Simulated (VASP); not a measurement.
# Ce (Fm-3m) in VASP: further runs

Runs on Ce. Level: LDA. Tasks: single point.

All numbers are computed with VASP 6.6.1; they aren't measurements. Logs are shortened: lines on timing, memory, paths and dates and some standing lists are left out, and cuts for length are marked.

## 1. The cell of the first run

The structure is cubic, space group Fm-3m (No. 225). The conventional cell has a = 4.522 Å, b = 4.522 Å, c = 4.522 Å, α = 90.00°, β = 90.00°, γ = 90.00°. Within 4.2 Å of Ce (site symmetry m-3m) lie 12 Ce at 3.20 Å.

## 2. Single point, LDA, collinear spin, ferromagnetic start

The input, INCAR:

```
ALGO     = Normal         # electronic algorithm
EDIFF    = 1E-6           # SCF threshold, eV
ENCUT    = 500            # plane-wave cutoff, eV
GGA_COMPAT= False        
ISIF     = 2              # what is computed and relaxed
ISMEAR   = -1             # smearing method
ISPIN    = 2              # spin polarisation
LASPH    = True           # aspherical terms in the spheres
LCHARG   = False          # write CHGCAR
LMAXMIX  = 6              # l up to which the mixer works
LORBIT   = 11             # projections on sites
LREAL    = False          # projectors in reciprocal space
LWAVE    = False          # write WAVECAR
MAGMOM   = 1              # initial moments
NBANDS   = 16             # bands
NELM     = 200            # most SCF steps
PREC     = Accurate       # precision mode
SIGMA    = 0.05           # smearing width, eV
```

The input, KPOINTS:

```
k-points
0
Gamma
  12 12 12
```

The input, POSCAR:

```
Ce
1.0
    0.0000000000      2.2611878689      2.2611878689
    2.2611878689      0.0000000000      2.2611878689
    2.2611878689      2.2611878689      0.0000000000
Ce
1
Direct
    0.0000000000      0.0000000000      0.0000000000
```

Potentials or basis: VASP PAW LDA potentials, release 64 (Ce).

Launch:

```sh
$ cat potpaw_LDA.64/Ce/POTCAR > POTCAR
$ mpirun -np 1 vasp_std > vasp.out
```

OUTCAR:

```text
EDIFF = 1E-6
   ENCUT = 500
   ISIF = 2
   ISMEAR = -1
   ISPIN = 2
   LASPH = True
   LORBIT = 11
   LREAL = False
   NELM = 200
   PREC = Accurate

 ion  position               nearest neighbor table
   1  0.000  0.000  0.000-

  LATTYP: Found a face centered cubic cell.
 ALAT       =     4.5223757378

  Lattice vectors:

 A1 = (   0.0000000000,   2.2611878689,   2.2611878689)
 A2 = (   2.2611878689,   0.0000000000,   2.2611878689)
 A3 = (   2.2611878689,   2.2611878689,   0.0000000000)

Analysis of symmetry for initial positions (statically):
=====================================================================
 Subroutine PRICEL returns:
 Original cell was already a primitive cell.

 Routine SETGRP: Setting up the symmetry group for a
 face centered cubic supercell.

 Subroutine GETGRP returns: Found 48 space group operations
 (whereof 48 operations were pure point group operations)
 out of a pool of 48 trial point group operations.

The static configuration has the point symmetry O_h .

Analysis of symmetry for dynamics (positions and initial velocities):
=====================================================================
 Subroutine PRICEL returns:
 Original cell was already a primitive cell.

 Routine SETGRP: Setting up the symmetry group for a
 face centered cubic supercell.

 Subroutine GETGRP returns: Found 48 space group operations
 (whereof 48 operations were pure point group operations)
 out of a pool of 48 trial point group operations.

The dynamic configuration has the point symmetry O_h .

Analysis of structural, dynamic, and magnetic symmetry:
=====================================================================
 Subroutine PRICEL returns:
 Original cell was already a primitive cell.

 Routine SETGRP: Setting up the symmetry group for a
 face centered cubic supercell.

 Subroutine GETGRP returns: Found 48 space group operations
 (whereof 48 operations were pure point group operations)
 out of a pool of 48 trial point group operations.

The overall configuration has the point symmetry O_h .

 Subroutine INISYM returns: Found 48 space group operations
 (whereof 48 operations are pure point group operations),
 and found     1 'primitive' translations

----------------------------------------------------------------------------------------

                                     Primitive cell

  volume of cell :      23.1228

  direct lattice vectors                    reciprocal lattice vectors
     0.000000000  2.261187869  2.261187869    -0.221122715  0.221122715  0.221122715
     2.261187869  0.000000000  2.261187869     0.221122715 -0.221122715  0.221122715
     2.261187869  2.261187869  0.000000000     0.221122715  0.221122715 -0.221122715

  length of vectors
     3.197802551  3.197802551  3.197802551     0.382995777  0.382995777  0.382995777

  position of ions in fractional coordinates (direct lattice)
     0.000000000  0.000000000  0.000000000

  ion indices of the primitive-cell ions
   primitive index   ion index
                 1           1

----------------------------------------------------------------------------------------

 KPOINTS: k-points

Automatic generation of k-mesh.
 Grid dimensions read from file:
 generate k-points for:   12   12   12

 Generating k-lattice:

  Cartesian coordinates                     Fractional coordinates (reciprocal lattice)
    -0.018426893  0.018426893  0.018426893     0.083333333  0.000000000  0.000000000
     0.018426893 -0.018426893  0.018426893     0.000000000  0.083333333  0.000000000
     0.018426893  0.018426893 -0.018426893     0.000000000  0.000000000  0.083333333

  Length of vectors
     0.031916315  0.031916315  0.031916315

  Shift w.r.t. Gamma in fractional coordinates (k-lattice)
     0.000000000  0.000000000  0.000000000

 Subroutine IBZKPT returns following result:
 ===========================================

 Found     72 irreducible k-points:

 Following reciprocal coordinates:
            Coordinates               Weight
  0.000000  0.000000  0.000000      1.000000
  0.083333  0.000000  0.000000      8.000000
  0.166667  0.000000  0.000000      8.000000
  0.250000  0.000000  0.000000      8.000000
  0.333333  0.000000  0.000000      8.000000
  0.416667  0.000000  0.000000      8.000000
[... 16 lines left out ...]
  0.500000  0.166667  0.000000     24.000000
 -0.416667  0.166667  0.000000     24.000000
 [... further k-points ...]
   k-points           NKPTS =     72   k-points in BZ     NKDIM =     72   number of bands    NBANDS=     16
   number of dos      NEDOS =    301   number of ions     NIONS =      1
   total plane-waves  NPLWV =  13824
   dimension x,y,z NGX =    24 NGY =   24 NGZ =   24
   dimension x,y,z NGXF=    48 NGYF=   48 NGZF=   48
   ions per type =               1
   NGX,Y,Z   is equivalent  to a cutoff of  12.48, 12.48, 12.48 a.u.
   NGXF,Y,Z  is equivalent  to a cutoff of  24.95, 24.95, 24.95 a.u.
 SYSTEM =  unknown system
   PREC   = accura    normal or accurate (medium, high low for compatibility)
   ISTART =      0    job   : 0-new  1-cont  2-samecut
   ICHARG =      2    charge: 1-file 2-atom 10-const
   ISPIN  =      2    spin polarized calculation?
   LNONCOLLINEAR =      F non collinear calculations
   LSORBIT =      F    spin-orbit coupling
   LASPH  =      T    aspherical Exc in radial PAW
   ENCUT  =  500.0 eV  36.75 Ry    6.06 a.u.   5.83  5.83  5.83*2*pi/ulx,y,z
   NELM   =    200;   NELMIN=  2; NELMDL= -5     # of ELM steps
   EDIFF  = 0.1E-05   stopping-criterion for ELM
   LREAL  =      F    real-space projection
   EDIFFG = 0.1E-04   stopping-criterion for IOM
   NSW    =      0    number of steps for IOM
   IBRION =     -1    ionic relax: 0-MD 1-quasi-New 2-CG
   NFREE  =      0    steps in history (QN), initial steepest desc. (CG)
   ISIF   =      2    stress and relaxation
   ISYM   =      2    0-nonsym 1-usesym 2-fastsym
   POTIM  = 0.5000    time-step for ionic-motion
   TEBEG  =    0.0;   TEEND  =   0.0 temperature during run
   PSTRESS=    0.0 pullay stress
   NELECT =      12.0000    total number of electrons
   NUPDOWN=      -1.0000    fix difference up-down
   EMIN   =  10.00;   EMAX   =-10.00  energy-range for DOS
   EFERMI =   0.00;   METHOD = LEGACY
   ISMEAR =    -1;   SIGMA  =   0.05  broadening in eV -4-tet -1-fermi 0-gaus
   EFERMI_NEDOS =   21; number of points for ismear=-14 and -15
   IALGO  =     38    algorithm
   IMIX   =      4    mixing-type and parameters
     AMIX     =   0.40;   BMIX     =  1.00
     AMIX_MAG =   1.60;   BMIX_MAG =  1.00
  volume/ion in A,a.u.               =      23.12       156.04
  Fermi-wavevector in a.u.,A,eV,Ry     =   1.315594  2.486112 23.548800  1.730788
  Thomas-Fermi vector in A             =   2.445766
   LORBIT       =     11    0 simple, 1 ext, 2 COOP (PROOUT), +10 PAW based schemes
   GGA     = CA    functional components
   LHFCALC =     F    Hartree Fock is set to
   AEXX    =    0.0000 exact exchange contribution
   IVDW    =     0    specifies the selected vdW correction
   LEPSILON=     F    determine dielectric tensor
   LRPA    =     F    only Hartree local field effects (RPA)
 spin polarized calculation
  energy-cutoff  :      500.00
  volume of cell :       23.12
 maximum number of plane-waves:       604
   NGX = 11   NGY = 11   NGZ = 11

 number of electron      12.0000000 magnetization       0.0002817

 number of electron      12.0000000 magnetization      -0.0003683

 Free energy of the ion-electron system (eV)
  ---------------------------------------------------
  ext. energy  EPLUGINS =         0.00000000
  ---------------------------------------------------
  free energy    TOTEN  =        -6.91027760 eV

  energy without entropy =       -6.89185347  energy(sigma->0) =       -6.90106553

 E-fermi :  10.7388     XC(G=0): -12.1690

 val. band max:       10.7181952651   @ k =  -0.2500   0.4167   0.1667
 cond. band min:      10.7417703805   @ k =   0.2500   0.0833   0.0000
 fundamental gap:      0.0235751155
 Fermi energy:        10.7388237237

 spin component 1

 k-point     1 :       0.0000    0.0000    0.0000
  band No.  band energies     occupation
      1     -24.1046      1.00000
      2      -4.5747      1.00000
      3      -4.5747      1.00000
      4      -4.5747      1.00000
      5       8.3223      1.00000
      6      10.3516      0.99957
[... 8 lines left out ...]
     15      12.4133      0.00000
     16      16.4287      0.00000
[... 419 lines left out ...]
 k-point    24 :      -0.4167    0.1667    0.0000
  band No.  band energies     occupation
      1     -23.1723      1.00000
      2      -8.2772      1.00000
      3      -5.9554      1.00000
      4      -5.2524      1.00000
      5       9.2991      1.00000
      6      10.0756      1.00000
[... 8 lines left out ...]
     15      15.0705      0.00000
     16      18.9620      0.00000

 [... further k-points ...]

 spin component 2

 k-point     1 :       0.0000    0.0000    0.0000
  band No.  band energies     occupation
      1     -24.1048      1.00000
      2      -4.5750      1.00000
      3      -4.5750      1.00000
      4      -4.5750      1.00000
      5       8.3224      1.00000
      6      10.3517      0.99957
[... 8 lines left out ...]
     15      12.4132      0.00000
     16      16.4285      0.00000
[... 419 lines left out ...]
 k-point    24 :      -0.4167    0.1667    0.0000
  band No.  band energies     occupation
      1     -23.1726      1.00000
      2      -8.2774      1.00000
      3      -5.9556      1.00000
      4      -5.2527      1.00000
      5       9.2991      1.00000
      6      10.0756      1.00000
[... 8 lines left out ...]
     15      15.0704      0.00000
     16      18.9618      0.00000

 [... further k-points ...]

------------------------ aborting loop because EDIFF is reached ----------------------------------------

  FORCE on cell =-STRESS in cart. coord.  units (eV):
  Direction    XX          YY          ZZ          XY          YZ          ZX
  --------------------------------------------------------------------------------------
  -------------------------------------------------------------------------------------
  Total       -0.0893469     -0.0893469     -0.0893469     -0.0000000     -0.0000000      0.0000000
  in kB       -6.1908453     -6.1908453     -6.1908453     -0.0000000     -0.0000000      0.0000000
  external PRESSURE =      -6.1908453 kB  Pullay stress =       0.0000000 kB

 VOLUME and BASIS-vectors are now :
 -----------------------------------------------------------------------------
  energy-cutoff  :      500.00
  volume of cell :       23.12
      direct lattice vectors                 reciprocal lattice vectors
     0.000000000  2.261187869  2.261187869    -0.221122715  0.221122715  0.221122715
     2.261187869  0.000000000  2.261187869     0.221122715 -0.221122715  0.221122715
     2.261187869  2.261187869  0.000000000     0.221122715  0.221122715 -0.221122715

 POSITION                                       TOTAL-FORCE (eV/Angst)
 -----------------------------------------------------------------------------------
      0.00000      0.00000      0.00000         0.000000      0.000000      0.000000
 -----------------------------------------------------------------------------------
    total drift:                                0.000000     -0.000000     -0.000000

  FREE ENERGIE OF THE ION-ELECTRON SYSTEM (eV)
  ---------------------------------------------------
  free  energy   TOTEN  =        -6.9102775986 eV

  energy  without entropy=       -6.8918534659  energy(sigma->0) =       -6.90106553

 total charge

# of ion       s       p       d       f       tot
--------------------------------------------------
    1        2.086   5.534   1.403   1.126  10.149

 magnetization (x)

# of ion       s       p       d       f       tot
--------------------------------------------------
    1        0.000  -0.000  -0.000   0.000   0.000
```

Wall time 34 s (1 thread of Intel Xeon 8481C, shared host); peak memory 0.17 GiB.

Results:

```yaml
Free_energy: -6.9103 eV
Pressure: -0.6 GPa
Band_gap_on_the_k_mesh: zero (filled and empty bands overlap)
Net_moment: 0.00 μB per cell
Valence_electrons_inside_the_program's_atomic_spheres: Ce 10.15
```

Levels at points of the mesh, in eV from the Fermi level:
Spin up:
```
           k point  band 4  band 5  band 6  band 7  band 8  band 9
(0.00, 0.00, 0.00)  -15.31   -2.42   -0.39    0.38    0.38    0.38
(0.50, 0.00, 0.00)  -15.83   -2.28   -0.29    0.46    0.46    0.90
(0.50, 0.50, 0.00)  -16.78   -3.46   -2.81    0.51    0.69    0.69
```
Spin down:
```csv
k point,band 2,band 3,band 4,band 5,band 6,band 7,band 8,band 9,band 10,band 11
"(0.00, 0.00, 0.00)",-15.31,-15.31,-15.31,-2.42,-0.39,0.38,0.38,0.38,1.32,1.32
"(0.50, 0.00, 0.00)",-19.33,-15.83,-15.83,-2.28,-0.29,0.46,0.46,0.90,1.13,1.13
"(0.50, 0.50, 0.00)",-19.03,-16.78,-16.78,-3.46,-2.81,0.51,0.69,0.69,0.82,1.00
```

Caveat: the magnetic or orbital state may not be the lowest; the moments typed at the start vanished in this run; spin-orbit coupling is left out, which moves the levels of the heavy elements; semilocal functionals describe open f shells poorly, which spoils levels, moments and volumes.

(Part 1 of 2 ends here.)

The gap in the log of VASP goes by the Fermi energy; the results here count the filled bands.